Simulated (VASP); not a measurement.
Set up this calculation in VASP 6.6.1, as the native input.

| Quantity | Value |
| --- | --- |
| Task | single point |
| Functional | PBE |
| Potentials or basis | VASP PAW PBE potentials, release 64 (Ta_pv, Nb_sv, B) |
| Cutoff | 500 eV |
| k mesh | 5 × 5 × 2 |
| Occupations | gaussian, width 0.2 eV |
| Spin | no spin polarisation |
| Dipole correction | no |
| Further INCAR settings | ALGO = Normal; EDIFF = 1e-06; NBANDS = 41 |

The structure of Ta2Nb3B lies in POSCAR:

```
Ta2Nb3B
1.0
    4.7236738696      0.0000000033      0.0000000000
   -2.3618369377      4.0908215686      0.0000000000
    0.0000000000      0.0000000000      5.4535145967
Ta Nb B
2 3 1
Direct
    0.3333333333      0.6666666667      0.5000000000
    0.6666666667      0.3333333333      0.5000000000
    0.3333333333      0.6666666667      0.0000000000
    0.6666666667      0.3333333333      0.0000000000
    0.0000000000      0.0000000000      0.0000000000
    0.0000000000      0.0000000000      0.5000000000
```

The cell was generated, and may not be a known phase.

These files were run (other wordings do the same):

INCAR

```
SYSTEM = Ta2Nb3B
PREC     = Accurate       ! precision mode
ENCUT    = 500            ! plane-wave cutoff, eV
EDIFF    = 1E-6           ! SCF threshold, eV
ISMEAR   = 0              ! smearing method
SIGMA    = 0.2            ! smearing width, eV
LREAL    = .False.        ! projectors in reciprocal space
LASPH    = .True.         ! aspherical terms in the spheres
NELM     = 120            ! most SCF steps
ALGO     = Normal         ! electronic algorithm
ISIF     = 2              ! what is computed and relaxed
LWAVE    = .False.        ! write WAVECAR
LCHARG   = .False.        ! write CHGCAR
GGA      = PE             ! functional
NBANDS   = 41             ! bands
GGA_COMPAT= .False.
```

KPOINTS

```
Automatic mesh
0
Gamma
  5 5 2
  0 0 0
```

Potentials or basis: VASP PAW PBE potentials, release 64 (Ta_pv, Nb_sv, B).

Launch:

```console
$ cat potpaw_PBE.64/Ta_pv/POTCAR potpaw_PBE.64/Nb_sv/POTCAR potpaw_PBE.64/B/POTCAR > POTCAR
$ mpirun -np 1 vasp_std > vasp.out
```

It gave:

| Property | Result |
| --- | --- |
| Pressure | 0.2 GPa |
| Band gap on the k mesh | zero (bands 32 and 33 overlap by 0.77 eV) |

Caveat: the k points lie up to 0.58 Å⁻¹ apart, too coarse for converged energies and pressures of a metal; spin-orbit coupling is left out, which moves the levels of the heavy elements.

Run time: 110 s on 1 thread of Intel Xeon 8481C (shared host), peak memory 0.23 GiB.
